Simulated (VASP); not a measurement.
# CoO (I4/mmm) in VASP: further runs

CoO is run at these levels: PBEsol; tasks: single point.

All numbers are computed with VASP 6.6.1; they aren't measurements. Logs are shortened: lines on timing, memory, paths and dates and some standing lists are left out, and cuts for length are marked.

## (1) The cell of the first run

The typed cell holds 2 atoms: a = 2.947 Å, b = 2.947 Å, c = 2.947 Å, α = 119.99°, β = 119.99°, γ = 90.01°.

## (2) Single point, PBEsol, collinear spin, ferromagnetic start

INCAR reads:

```
SYSTEM = CoO
PREC     = Accurate       ! precision mode
ENCUT    = 520            ! plane-wave cutoff, eV
EDIFF    = 1E-7           ! SCF threshold, eV
ISMEAR   = 0              ! smearing method
SIGMA    = 0.1            ! smearing width, eV
LREAL    = .FALSE.        ! projectors in reciprocal space
LASPH    = .TRUE.         ! aspherical terms in the spheres
NELM     = 150            ! most SCF steps
ALGO     = Normal         ! electronic algorithm
ISIF     = 2              ! what is computed and relaxed
LWAVE    = .FALSE.        ! write WAVECAR
LCHARG   = .FALSE.        ! write CHGCAR
ISPIN    = 2              ! spin polarisation
MAGMOM   = 2.57 0.32      ! initial moments
LORBIT   = 11             ! projections on sites
LMAXMIX  = 4              ! l up to which the mixer works
GGA      = PS             ! functional
NBANDS   = 18             ! bands
```

KPOINTS reads:

```
regular mesh
0
G
  20 20 20
  0 0 0
```

POSCAR reads:

```
CoO
1.0
   -1.4734932756      1.4734932756      2.0833044769
    1.4734932756     -1.4734932756      2.0833044769
    1.4734932756      1.4734932756     -2.0833044769
Co O
1 1
Direct
    0.0000000000      0.0000000000      0.0000000000
    0.5000000000      0.5000000000      0.0000000000
```

Potentials or basis: VASP PAW PBE potentials, release 64 (Co, O).

On the command line:

```console
$ cat potpaw_PBE.64/Co/POTCAR potpaw_PBE.64/O/POTCAR > POTCAR
$ mpirun -np 1 vasp_std > vasp.out
```

OUTCAR:

```text
SYSTEM = CoO
   PREC = Accurate
   ENCUT = 520
   EDIFF = 1E-7
   ISMEAR = 0
   LREAL = .FALSE.
   LASPH = .TRUE.
   NELM = 150
   ISIF = 2
   ISPIN = 2
   LORBIT = 11
   GGA = PS

 ion  position               nearest neighbor table
   1  0.000  0.000  0.000-   2 2.08   2 2.08   2 2.08   2 2.08   2 2.08   2 2.08
   2  0.500  0.500  0.000-   1 2.08   1 2.08   1 2.08   1 2.08   1 2.08   1 2.08

  LATTYP: Found a body centered tetragonal cell.
 ALAT       =     2.9469865512
 C/A-ratio  =     1.4138540782

  Lattice vectors:

 A1 = (  -1.4734932756,   1.4734932756,   2.0833044769)
 A2 = (   1.4734932756,  -1.4734932756,   2.0833044769)
 A3 = (   1.4734932756,   1.4734932756,  -2.0833044769)

Analysis of symmetry for initial positions (statically):
=====================================================================
 Subroutine PRICEL returns:
 Original cell was already a primitive cell.

 Routine SETGRP: Setting up the symmetry group for a
 body centered tetragonal supercell.

 Subroutine GETGRP returns: Found 16 space group operations
 (whereof 16 operations were pure point group operations)
 out of a pool of 16 trial point group operations.

The static configuration has the point symmetry D_4h.

Analysis of symmetry for dynamics (positions and initial velocities):
=====================================================================
 Subroutine PRICEL returns:
 Original cell was already a primitive cell.

 Routine SETGRP: Setting up the symmetry group for a
 body centered tetragonal supercell.

 Subroutine GETGRP returns: Found 16 space group operations
 (whereof 16 operations were pure point group operations)
 out of a pool of 16 trial point group operations.

The dynamic configuration has the point symmetry D_4h.

Analysis of structural, dynamic, and magnetic symmetry:
=====================================================================
 Subroutine PRICEL returns:
 Original cell was already a primitive cell.

 Routine SETGRP: Setting up the symmetry group for a
 body centered tetragonal supercell.

 Subroutine GETGRP returns: Found 16 space group operations
 (whereof 16 operations were pure point group operations)
 out of a pool of 16 trial point group operations.

The overall configuration has the point symmetry D_4h.

 Subroutine INISYM returns: Found 16 space group operations
 (whereof 16 operations are pure point group operations),
 and found     1 'primitive' translations

----------------------------------------------------------------------------------------

                                     Primitive cell
[... 109 lines left out ...]
   IMIX   =      4    mixing-type and parameters
     AMIX     =   0.40;   BMIX     =  1.00
     AMIX_MAG =   1.60;   BMIX_MAG =  1.00
  volume/ion in A,a.u.               =       9.05        61.05
  Fermi-wavevector in a.u.,A,eV,Ry     =   1.537926  2.906260 32.180741  2.365218
  Thomas-Fermi vector in A             =   2.644367
   LORBIT       =     11    0 simple, 1 ext, 2 COOP (PROOUT), +10 PAW based schemes
   GGA     = PS    functional components
   LHFCALC =     F    Hartree Fock is set to
   AEXX    =    0.0000 exact exchange contribution
   IVDW    =     0    specifies the selected vdW correction
   LEPSILON=     F    determine dielectric tensor
   LRPA    =     F    only Hartree local field effects (RPA)
 spin polarized calculation
 Gauss-broadening in eV      SIGMA  =   0.10
  energy-cutoff  :      520.00
  volume of cell :       18.09
 maximum number of plane-waves:       531
 NGX is ok and might be reduce to    24

 number of electron      14.9999998 magnetization       2.7090700

 Free energy of the ion-electron system (eV)
  ---------------------------------------------------
  ext. energy  EPLUGINS =         0.00000000
  ---------------------------------------------------
  free energy    TOTEN  =       -13.99878786 eV

  energy without entropy =      -13.97848347  energy(sigma->0) =      -13.98863567

 E-fermi :   8.7839     XC(G=0): -13.0451

 val. band max:        8.7828543146   @ k =  -0.3000  -0.3000   0.2500
 cond. band min:       8.7854259156   @ k =  -0.3000   0.3000   0.2500
 fundamental gap:      0.0025716010
 Fermi energy:         8.7839123321

 spin component 1

 k-point     1 :       0.0000    0.0000    0.0000
  band No.  band energies     occupation
      1     -12.0946      1.00000
      2       5.2422      1.00000
      3       5.2431      1.00000
      4       5.2431      1.00000
      5       5.5454      1.00000
      6       5.5458      1.00000
[... 493 lines left out ...]
     17      36.5852      0.00000
     18      38.8843      0.00000

 [... further k-points ...]

 spin component 2

 k-point     1 :       0.0000    0.0000    0.0000
  band No.  band energies     occupation
      1     -11.6307      1.00000
      2       5.7697      1.00000
      3       5.7709      1.00000
      4       5.7709      1.00000
      5       7.5157      1.00000
      6       7.5157      1.00000
[... 493 lines left out ...]
     17      36.9914      0.00000
     18      39.4410      0.00000

 [... further k-points ...]
[... 5 lines left out ...]
  --------------------------------------------------------------------------------------
  -------------------------------------------------------------------------------------
  Total       -0.0905504     -0.0905504     -0.0918439      0.0000000      0.0000000     -0.0000000
  in kB       -8.0184755     -8.0184755     -8.1330242      0.0000000      0.0000000     -0.0000000
  external PRESSURE =      -8.0566584 kB  Pullay stress =       0.0000000 kB

 VOLUME and BASIS-vectors are now :
 -----------------------------------------------------------------------------
  energy-cutoff  :      520.00
  volume of cell :       18.09
      direct lattice vectors                 reciprocal lattice vectors
    -1.473493276  1.473493276  2.083304477     0.000000000  0.339329679  0.240003324
     1.473493276 -1.473493276  2.083304477     0.339329679  0.000000000  0.240003324
     1.473493276  1.473493276 -2.083304477     0.339329679  0.339329679  0.000000000

 POSITION                                       TOTAL-FORCE (eV/Angst)
 -----------------------------------------------------------------------------------
      0.00000      0.00000      0.00000        -0.000000      0.000000      0.000000
      0.00000      0.00000      2.08330         0.000000     -0.000000     -0.000000
 -----------------------------------------------------------------------------------
    total drift:                               -0.000000      0.000000     -0.000000

  FREE ENERGIE OF THE ION-ELECTRON SYSTEM (eV)
  ---------------------------------------------------
  free  energy   TOTEN  =       -13.9987878590 eV

  energy  without entropy=      -13.9784834724  energy(sigma->0) =      -13.98863567

 total charge

# of ion       s       p       d       tot
------------------------------------------
    1        0.315   0.406   7.211   7.932
    2        1.552   3.424   0.000   4.976
--------------------------------------------------
tot          1.867   3.830   7.211  12.908

 magnetization (x)

# of ion       s       p       d       tot
------------------------------------------
    1        0.021   0.019   2.358   2.398
    2        0.031   0.235   0.000   0.265
--------------------------------------------------
tot          0.051   0.254   2.358   2.664
```

stdout:

```text
POSCAR found type information on POSCAR CoO
 POSCAR found :  2 types and       2 ions
 scaLAPACK will be used
 -----------------------------------------------------------------------------
|                                                                             |
|                                                                             |
|     You enforced a specific xc type in the INCAR file but a different       |
|     I HOPE YOU KNOW WHAT YOU ARE DOING!                                     |
|                                                                             |
 -----------------------------------------------------------------------------

 LDA part: xc-table for (Slater+PW92), standard interpolation
 POSCAR, INCAR and KPOINTS ok, starting setup
 FFT: planning ... GRIDC
 FFT: planning ... GRID_SOFT
 FFT: planning ... GRID
 WAVECAR not read
 entering main loop
```

It took 7.8 min on 1 thread of Intel Xeon Platinum 8259CL at 2.50GHz (Skylake/Cascade Lake), shared host; peak memory 0.43 GiB.

Results:

* Free energy: -13.9988 eV
* Pressure: -0.8 GPa
* Net moment: 2.71 μB per cell
* Site moments: Co +2.40; O +0.27 μB
* Valence electrons inside the program's atomic spheres: Co 7.93; O 4.98

Levels at points of the mesh, in eV from the Fermi level:
Spin up:
| k point | band 5 | band 6 | band 7 | band 8 | band 9 | band 10 | band 11 | band 12 | band 13 | band 14 |
| --- | --- | --- | --- | --- | --- | --- | --- | --- | --- | --- |
| (0.00, 0.00, 0.00) | -3.24 | -3.24 | -3.15 | -3.15 | -3.15 | 1.20 | 16.76 | 18.45 | 18.45 | 18.45 |
| (0.50, 0.00, 0.00) | -2.29 | -2.29 | -1.73 | 0.29 | 0.29 | 4.99 | 9.81 | 13.66 | 13.67 | 21.14 |
| (0.50, 0.50, 0.00) | -4.17 | -2.83 | -2.19 | -1.97 | -1.97 | 6.16 | 10.03 | 11.79 | 16.31 | 16.32 |
| (0.50, 0.50, 0.50) | -4.17 | -2.83 | -2.19 | -1.97 | -1.97 | 6.16 | 10.03 | 11.79 | 16.31 | 16.31 |
Spin down:
```csv
k point,band 3,band 4,band 5,band 6,band 7,band 8,band 9,band 10
"(0.00, 0.00, 0.00)",-3.01,-3.01,-1.27,-1.27,-1.27,-0.27,-0.27,1.72
"(0.50, 0.00, 0.00)",-5.27,-5.27,-0.16,-0.16,0.17,2.67,2.67,5.28
"(0.50, 0.50, 0.00)",-4.36,-4.35,-2.57,0.15,0.15,0.26,0.86,6.95
"(0.50, 0.50, 0.50)",-4.35,-4.35,-2.57,0.15,0.15,0.26,0.86,6.95
```

Caveat: the PAW data sets were made with another functional, which shifts forces and pressure a little; a cell with one magnetic atom can't hold antiferromagnetic order, which such compounds often take; semilocal functionals often make such compounds metallic where correlation or magnetic order opens a gap, which also shifts bond lengths.

[end of part 1 of 2]
